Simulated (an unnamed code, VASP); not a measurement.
**One calculation of Al3CrN4, two programs**

INCAR

```
SYSTEM = Al3CrN4
PREC = Accurate
ENCUT = 600
EDIFF = 1E-6
ISMEAR = 0
SIGMA = 0.1
LREAL = .False.
LASPH = .True.
NELM = 200
ALGO = Normal
ISIF = 2
LWAVE = .False.
LCHARG = .False.
ISPIN = 2
MAGMOM = 0 0 0 3 0 0 0 0
LORBIT = 11
LMAXMIX = 4
GGA = PE
NBANDS = 34
GGA_COMPAT = .False.
```

Contents of KPOINTS:

```
regular mesh
0
Gamma
  4 4 4
  0 0 0
```

The input POSCAR:

```
Al3CrN4
1.0
    4.6364670700      0.0000000000      0.0000000000
    0.0000000000      4.6364670700      0.0000000000
    0.0000000000      0.0000000000      4.6364670700
Al Cr N
3 1 4
Direct
    0.5000000000      0.0000000000      0.5000000000
    0.0000000000      0.5000000000      0.5000000000
    0.5000000000      0.5000000000      0.0000000000
    0.0000000000      0.0000000000      0.0000000000
    0.5000000000      0.5000000000      0.5000000000
    0.0000000000      0.5000000000      0.0000000000
    0.5000000000      0.0000000000      0.0000000000
    0.0000000000      0.0000000000      0.5000000000
```

Input for the unnamed code:

```yaml
crystal:
  lattice:
    - [4.63646707, 0.0, 0.0]
    - [0.0, 4.63646707, 0.0]
    - [0.0, 0.0, 4.63646707]
  atoms:
    - { symbol: Al, position: [0.5, 0.0, 0.5] }
    - { symbol: Al, position: [0.0, 0.5, 0.5] }
    - { symbol: Al, position: [0.5, 0.5, 0.0] }
    - { symbol: Cr, position: [0.0, 0.0, 0.0], spin: 3.0 }
    - { symbol: "N", position: [0.5, 0.5, 0.5] }
    - { symbol: "N", position: [0.0, 0.5, 0.0] }
    - { symbol: "N", position: [0.5, 0.0, 0.0] }
    - { symbol: "N", position: [0.0, 0.0, 0.5] }
basis:
  ecutwfc: 420
kpoints:
  mp_grid: { grid: [4, 4, 4] }
hamiltonian:
  xc: pbe
scf:
  occupations: { method: gaussian, width: 0.1 }
  lower_state_search: "off"
output:
  forces: true
  stress: true
  eigenvalues: true
  populations: true
magnetization:
  spin_polarized: true
```

Alike in both runs: task single point; functional PBE; k mesh 4 × 4 × 4; occupations gaussian, width 0.1 eV; collinear spin.

```csv
,VASP,unnamed code
version,VASP 6.6.1,unnamed code
potentials or method,"VASP PAW PBE potentials, release 64 (Al, Cr_pv, N)","scalar-relativistic, plane waves, PAW"
plane-wave cutoff (eV),600,420
valence electrons in the cell,41,43
```

```tsv
	VASP	unnamed code	unnamed code less VASP
gap on the k mesh at the Fermi level (eV)	0.08	0.11	+0.023
least direct gap on the mesh (eV)	0.38	0.42	+0.040
net moment per atom (μB)	0.38	0.38	0.000
size of the moment on the site where the two differ most (μB)	2.91	2.69	-0.220
```

Site moments also hang on the region over which each program counts them. VASP's potentials hold 41 valence electrons a cell and the unnamed code's 43, so a difference there can come from the potentials and not from the codes.

Run times:

|  | unnamed code | VASP |
| --- | --- | --- |
| wall time | 6.8 s | not given |
| run on | 1 thread | 1 core |
| processor | Intel Xeon Platinum 8259CL (Skylake/Cascade Lake) | virtual AMD Turin |
| launch command | `dft run input.yaml --threads 1 --pin off --max-ram 2560MiB --backend cpu --events-out ev --progress --plain --runs-dir out` | `mpirun -np 1 vasp_std > vasp.out` |

Each time is that of a single run on a host shared with other jobs, which can slow it. A run may also have computed things that aren't shown. The unnamed code was a development build.
